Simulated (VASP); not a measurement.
# Si18CN24 (a cell with a defect) in VASP: notebook, part 3 of 3

VASP 6.6.1.

## 5. Single point, PBE

Contents of INCAR:

```
SYSTEM = Si18CN24
PREC     = Accurate       ! precision mode
ENCUT    = 520            ! plane-wave cutoff, eV
EDIFF    = 1E-6           ! SCF threshold, eV
ISMEAR   = -1             ! smearing method
SIGMA    = 0.01           ! smearing width, eV
LREAL    = Auto         
LASPH    = .TRUE.         ! aspherical terms in the spheres
NELM     = 80             ! most SCF steps
ALGO     = Normal         ! electronic algorithm
ISIF     = 2              ! what is computed and relaxed
LWAVE    = .FALSE.        ! write WAVECAR
LCHARG   = .TRUE.         ! write CHGCAR
GGA      = PE             ! functional
LELF     = .TRUE.         ! ELF
LVHAR    = .TRUE.       
NBANDS   = 125            ! bands
```

Contents of KPOINTS:

```
Automatic mesh
0
Gamma
  1 1 1
  0.25 0.25 0.25
```

Contents of POSCAR:

```
Si18CN24
1.0
    7.6633883300      0.0000000000      0.0000000000
   -3.8316941700      6.6366889800      0.0000000000
    0.0000000000      0.0000000000      8.7784169900
Si N C
18 24 1
Direct
    0.2314346126      0.8266174619      0.2472404766
    0.4029897318      0.2324532617      0.0824303517
    0.8199455245      0.5898503021      0.0866648282
    0.1715182691      0.4059846722      0.2494729975
    0.5928900492      0.7696774725      0.2504157643
    0.7643229689      0.1737494409      0.0830535848
    0.2394208811      0.8270759737      0.5706361415
    0.4074064321      0.2362672117      0.4146991427
    0.8235942710      0.5950568140      0.4136159178
    0.1733077222      0.4056608662      0.5825294020
    0.5944901374      0.7708104170      0.5849228860
    0.7652426330      0.1745135268      0.4168700352
    0.2245933428      0.8203501801      0.9220537153
    0.4165295398      0.2512013151      0.7474018388
    0.8454349799      0.6324130922      0.7551998279
    0.1711133329      0.4065034550      0.9162792117
    0.5893481835      0.7689582886      0.9171481611
    0.7676787735      0.1824546854      0.7496513332
    0.3316261080      0.6669150857      0.2493783335
    0.6613499361      0.3309145579      0.0860503666
    0.9685688017      0.6711660006      0.2498240859
    0.2982774458      0.9720759884      0.0824881070
    0.6680314212      0.7010653978      0.0835501436
    0.3281361584      0.3015582026      0.2488939637
    0.0274536531      0.3279460596      0.0831233013
    0.6985239532      0.0303347046      0.2499962126
    0.3345369191      0.6681572714      0.5808002748
    0.6669577440      0.3360023359      0.4151160744
    0.9756398236      0.6628996798      0.5771619195
    0.3067123953      0.9753404174      0.4103476748
    0.6725597071      0.7049769869      0.4176095763
    0.3381875508      0.3111875524      0.5798273203
    0.0284903793      0.3301265144      0.4167198943
    0.6902899930      0.0317878389      0.5847528097
    0.3303095426      0.6679711846      0.9174141544
    0.6729516158      0.3456553421      0.7502482518
    0.9681243170      0.6568847829      0.9283516617
    0.2610151756      0.9623569854      0.7455938818
    0.6455344241      0.6835535029      0.7521212546
    0.3267009349      0.2999634315      0.9159127448
    0.0308743221      0.3325421768      0.7489756989
    0.6947056311      0.0312652892      0.9148993502
    0.0366911401     -0.0939604073      0.6864567959
```

Potentials or basis: VASP PAW PBE potentials, release 64 (Si, N, C).

Run with:

```bash
$ cat potpaw_PBE.64/Si/POTCAR potpaw_PBE.64/N/POTCAR potpaw_PBE.64/C/POTCAR > POTCAR
$ mpirun -np 1 vasp_std > vasp.out
```

OUTCAR:

```text
SYSTEM = Si18CN24
   PREC = Accurate
   ENCUT = 520
   EDIFF = 1E-6
   ISMEAR = -1
   LREAL = Auto
   LASPH = .TRUE.
   NELM = 80
   ISIF = 2
   GGA = PE

 ion  position               nearest neighbor table
   1  0.231  0.827  0.247-  30 1.74  22 1.74  19 1.74  21 1.75   7 2.84  13 2.86   5 3.01   4 3.02
                             2 3.07   3 3.08   9 3.08   8 3.10
   2  0.403  0.232  0.082-  20 1.73  22 1.74  24 1.75  40 1.75   8 2.92  14 2.94   3 2.99   6 3.02
                             1 3.07   4 3.07  16 3.07  13 3.08
   3  0.820  0.590  0.087-  37 1.70  20 1.73  21 1.74  23 1.75   9 2.87  15 2.92   2 2.99   6 3.00
                            13 3.06   5 3.06   1 3.08  17 3.11
   4  0.172  0.406  0.249-  24 1.74  25 1.75  19 1.75  33 1.75  10 2.92  16 2.92   1 3.02   5 3.03
                             8 3.07   2 3.07  12 3.08   6 3.08
   5  0.593  0.770  0.250-  26 1.74  19 1.75  23 1.75  31 1.75  17 2.93  11 2.94   1 3.01   4 3.03
                             9 3.06   3 3.06   6 3.07  12 3.07
   6  0.764  0.174  0.083-  20 1.74  26 1.75  42 1.75  25 1.75  18 2.93  12 2.93   3 3.00   2 3.02
                            17 3.06   5 3.07  16 3.08   4 3.08
   7  0.239  0.827  0.571-  27 1.71  30 1.72  29 1.77  38 1.81  43 2.18   1 2.84  11 2.96  10 3.01
                             8 3.05  15 3.08  13 3.09   9 3.09
   8  0.407  0.236  0.415-  32 1.74  28 1.74  24 1.74  30 1.75   2 2.92  14 2.92   9 2.99  12 3.01
                             7 3.05  10 3.07   4 3.07   1 3.10
   9  0.824  0.595  0.414-  21 1.73  28 1.73  31 1.74  29 1.76   3 2.87   8 2.99  15 3.01  12 3.02
[... 23 lines left out ...]
  23  0.668  0.701  0.084-   5 1.75   3 1.75  17 1.76
  24  0.328  0.302  0.249-   4 1.74   8 1.74   2 1.75
[... 11 lines left out ...]
  36  0.673  0.346  0.750-  14 1.72  18 1.73  15 1.92
  37  0.968  0.657  0.928-   3 1.70  13 1.72  15 1.75
  38  0.261  0.962  0.746-  43 1.63   7 1.81  13 1.83  14 1.92
  39  0.646  0.684  0.752-  17 1.73  11 1.74  15 1.76
  40  0.327  0.300  0.916-   2 1.75  14 1.75  16 1.75
  41  0.031  0.333  0.749-  16 1.74  10 1.74  18 1.75
  42  0.695  0.031  0.915-  17 1.75   6 1.75  18 1.76
  43  0.037  0.906  0.686-  38 1.63  15 1.96   7 2.18

  LATTYP: Found a hexagonal cell.
 ALAT       =     7.6633883300
 C/A-ratio  =     1.1455007383

  Lattice vectors:

 A1 = (   7.6633883300,   0.0000000000,   0.0000000000)
 A2 = (  -3.8316941700,   6.6366889800,   0.0000000000)
 A3 = (   0.0000000000,   0.0000000000,   8.7784169900)

Analysis of symmetry for initial positions (statically):
=====================================================================
 Subroutine PRICEL returns:
 Original cell was already a primitive cell.

 Routine SETGRP: Setting up the symmetry group for a
 hexagonal supercell.

 Subroutine GETGRP returns: Found  1 space group operations
 (whereof  1 operations were pure point group operations)
 out of a pool of 24 trial point group operations.

The static configuration has the point symmetry C_1 .

Analysis of symmetry for dynamics (positions and initial velocities):
=====================================================================
 Subroutine PRICEL returns:
 Original cell was already a primitive cell.

 Routine SETGRP: Setting up the symmetry group for a
 hexagonal supercell.

 Subroutine GETGRP returns: Found  1 space group operations
 (whereof  1 operations were pure point group operations)
 out of a pool of 24 trial point group operations.

The dynamic configuration has the point symmetry C_1 .

 Subroutine INISYM returns: Found  1 space group operations
 (whereof  1 operations are pure point group operations),
[... 141 lines left out ...]
   k-points           NKPTS =      6   k-points in BZ     NKDIM =      6   number of bands    NBANDS=    125
   number of dos      NEDOS =    301   number of ions     NIONS =     43
   total plane-waves  NPLWV = 252000
   dimension x,y,z NGX =    60 NGY =   60 NGZ =   70
   dimension x,y,z NGXF=   120 NGYF=  120 NGZF=  140
   ions per type =              18  24   1
   NGX,Y,Z   is equivalent  to a cutoff of  13.02, 13.02, 13.26 a.u.
   NGXF,Y,Z  is equivalent  to a cutoff of  26.03, 26.03, 26.51 a.u.
 SYSTEM =  Si18CN24
   PREC   = accura    normal or accurate (medium, high low for compatibility)
   ISTART =      0    job   : 0-new  1-cont  2-samecut
   ICHARG =      2    charge: 1-file 2-atom 10-const
   ISPIN  =      1    spin polarized calculation?
   LNONCOLLINEAR =      F non collinear calculations
   LSORBIT =      F    spin-orbit coupling
   LASPH  =      T    aspherical Exc in radial PAW
   ENCUT  =  520.0 eV  38.22 Ry    6.18 a.u.  14.25 14.25 16.32*2*pi/ulx,y,z
   NELM   =     80;   NELMIN=  2; NELMDL= -5     # of ELM steps
   EDIFF  = 0.1E-05   stopping-criterion for ELM
   LREAL  =      T    real-space projection
   EDIFFG = 0.1E-04   stopping-criterion for IOM
   NSW    =      0    number of steps for IOM
   IBRION =     -1    ionic relax: 0-MD 1-quasi-New 2-CG
   NFREE  =      0    steps in history (QN), initial steepest desc. (CG)
   ISIF   =      2    stress and relaxation
   ISYM   =      2    0-nonsym 1-usesym 2-fastsym
   POTIM  = 0.5000    time-step for ionic-motion
   TEBEG  =    0.0;   TEEND  =   0.0 temperature during run
   PSTRESS=    0.0 pullay stress
   NELECT =     196.0000    total number of electrons
   NUPDOWN=      -1.0000    fix difference up-down
   EMIN   =  10.00;   EMAX   =-10.00  energy-range for DOS
   EFERMI =   0.00;   METHOD = LEGACY
   ISMEAR =    -1;   SIGMA  =   0.01  broadening in eV -4-tet -1-fermi 0-gaus
   EFERMI_NEDOS =   21; number of points for ismear=-14 and -15
   IALGO  =     38    algorithm
   IMIX   =      4    mixing-type and parameters
     AMIX     =   0.40;   BMIX     =  1.00
     AMIX_MAG =   1.60;   BMIX_MAG =  1.00
  volume/ion in A,a.u.               =      10.38        70.07
  Fermi-wavevector in a.u.,A,eV,Ry     =   1.244221  2.351236 21.062970  1.548085
  Thomas-Fermi vector in A             =   2.378497
   LORBIT       =      0    0 simple, 1 ext, 2 COOP (PROOUT), +10 PAW based schemes
   GGA     = PE    functional components
   LHFCALC =     F    Hartree Fock is set to
   AEXX    =    0.0000 exact exchange contribution
   IVDW    =     0    specifies the selected vdW correction
   LEPSILON=     F    determine dielectric tensor
   LRPA    =     F    only Hartree local field effects (RPA)
 non-spin polarized calculation
  energy-cutoff  :      520.00
  volume of cell :      446.47
 maximum number of plane-waves:     12026
 NGX is ok and might be reduce to    60
   NGX = 29   NGY = 29   NGZ = 33

 number of electron     196.0000003 magnetization

 Free energy of the ion-electron system (eV)
  ---------------------------------------------------
  ext. energy  EPLUGINS =         0.00000000
  ---------------------------------------------------
  free energy    TOTEN  =      -345.73074959 eV

  energy without entropy =     -345.73074959  energy(sigma->0) =     -345.73074959

 E-fermi :   8.2120     XC(G=0): -10.8548

 val. band max:        7.9281879671   @ k =   0.5000  -0.2500   0.2500
 cond. band min:      10.0725342229   @ k =   0.5000   0.2500   0.2500
 fundamental gap:      2.1443462558
 Fermi energy:         8.2119997294

 k-point     1 :       0.2500    0.2500    0.2500
  band No.  band energies     occupation
      1     -11.3511      2.00000
      2     -10.8211      2.00000
      3     -10.4176      2.00000
      4     -10.3688      2.00000
      5     -10.0976      2.00000
      6      -9.8147      2.00000
[... 667 lines left out ...]
    109      12.3097      0.00000
    110      12.4717      0.00000
 [bands above 110 left out]

------------------------ aborting loop because EDIFF is reached ----------------------------------------

  FORCE on cell =-STRESS in cart. coord.  units (eV):
  Direction    XX          YY          ZZ          XY          YZ          ZX
  --------------------------------------------------------------------------------------
  -------------------------------------------------------------------------------------
  Total        6.9702249     -3.1712829      8.1351267     -1.6245049     -1.5233054     -1.8099425
  in kB       25.0131775    -11.3803879     29.1935157     -5.8296584     -5.4664963     -6.4951152
  external PRESSURE =      14.2754351 kB  Pullay stress =       0.0000000 kB

 VOLUME and BASIS-vectors are now :
 -----------------------------------------------------------------------------
  energy-cutoff  :      520.00
  volume of cell :      446.47
      direct lattice vectors                 reciprocal lattice vectors
     7.663388330  0.000000000  0.000000000     0.130490582  0.075338772  0.000000000
    -3.831694170  6.636688980  0.000000000     0.000000000  0.150677545  0.000000000
     0.000000000  0.000000000  8.778416990     0.000000000  0.000000000  0.113915755

 POSITION                                       TOTAL-FORCE (eV/Angst)
 -----------------------------------------------------------------------------------
     -1.39377      5.48600      2.17038        -0.114406     -0.101393      0.022964
      2.19758      1.54272      0.72361        -0.029582      0.095076      0.000919
      4.02343      3.91465      0.76078         0.028167     -0.026503      0.005879
     -0.24120      2.69439      2.18998        -0.030144      0.019098     -0.004275
      1.59438      5.10811      2.19825         0.035224     -0.085322      0.013753
      5.19155      1.15312      0.72908         0.094706      0.103979     -0.002565
[... 35 lines left out ...]
      5.20400      0.20750      8.03137        -0.024417      0.084341      0.007522
     -3.19049      6.01310      6.02600        -0.017514     -0.044018     -0.011607
 -----------------------------------------------------------------------------------
    total drift:                               -0.013544      0.004358     -0.007806

  FREE ENERGIE OF THE ION-ELECTRON SYSTEM (eV)
  ---------------------------------------------------
  free  energy   TOTEN  =      -345.7307495893 eV

  energy  without entropy=     -345.7307495893  energy(sigma->0) =     -345.73074959
```

Run time: 8.1 min. Hardware: 1 thread of Intel Xeon 6975P-C (Granite Rapids), shared host; peak memory 0.64 GiB.

What came out:

* Free energy: -345.7307 eV
* Pressure: 1.4 GPa
* Largest force: 0.169 eV/Å
* Band gap on the k mesh: 2.14 eV

Forces on the atoms (eV/Å):
```
Si  -0.114 -0.101  0.023
Si  -0.030  0.095  0.001
Si   0.028 -0.027  0.006
Si  -0.030  0.019 -0.004
Si   0.035 -0.085  0.014
Si   0.095  0.104 -0.003
Si  -0.110 -0.095 -0.016
Si  -0.027  0.085 -0.022
Si   0.058 -0.006  0.026
Si  -0.036  0.033  0.015
Si   0.042 -0.098 -0.002
Si   0.100  0.102 -0.003
Si  -0.066 -0.091  0.006
Si  -0.041  0.073  0.008
Si   0.005 -0.032  0.021
Si  -0.048  0.024 -0.016
Si   0.034 -0.089  0.005
Si   0.122  0.094 -0.006
N   -0.020 -0.010  0.005
N    0.016  0.005  0.002
N    0.084  0.086  0.000
N    0.028 -0.098  0.009
N   -0.039  0.013  0.001
N    0.033 -0.015 -0.002
N   -0.088 -0.087  0.005
N   -0.025  0.088  0.008
N   -0.019 -0.022  0.000
N    0.032  0.018  0.015
N    0.088  0.103 -0.102
N    0.030 -0.076 -0.023
N   -0.044  0.018  0.004
N    0.006 -0.020  0.008
N   -0.096 -0.098 -0.012
N   -0.040  0.112 -0.003
N   -0.044 -0.018  0.014
N    0.026 -0.018  0.039
N    0.069  0.089 -0.025
N    0.117 -0.049 -0.006
N   -0.048  0.034 -0.011
N    0.044 -0.016 -0.007
N   -0.086 -0.084  0.033
N   -0.024  0.084  0.008
C   -0.018 -0.044 -0.012
```
